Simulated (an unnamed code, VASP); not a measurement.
**Two plane-wave programs on Zn**

```
CELL_PARAMETERS angstrom
2.61405 -1.72769 0.00000
2.61405 1.72769 0.00000
0.00000 0.00000 7.04767
ATOMIC_POSITIONS crystal
Zn 0.85000 0.15000 0.11700
Zn 0.65000 0.35000 0.61700
Zn 0.15000 0.85000 0.88300
Zn 0.35000 0.65000 0.38300
```

Alike in both runs: task relaxation of cell and atoms; functional r2SCAN; k mesh 6 × 6 × 4; occupations gaussian, width 0.1 eV; no spin polarisation.

```csv
,VASP,unnamed code
version,VASP 6.6.1,unnamed code
potentials or method,"VASP PAW PBE potentials, release 64 (Zn)","scalar-relativistic, plane waves, PAW"
plane-wave cutoff (eV),550,500
valence electrons in the cell,48,48
```

|  | VASP | unnamed code | unnamed code less VASP |
| --- | --- | --- | --- |
| gap on the k mesh at the Fermi level, each at its own relaxed structure (eV) | none | none | - |
| relaxed volume (Å³/atom) | 14.46 | 15.25 | +0.791 |
| relaxed length of the cell vector where the two differ most in proportion (Å) | 2.655 | 2.994 | +0.3389 |

VASP's potentials were made for PBE, not for r2SCAN. A gap of «none» marks a metal or a gap that the smearing closes. One of these differences is far larger than is usual between the two programs; its cause wasn't traced.

The k mesh is coarse, so the values compare programs but aren't converged.
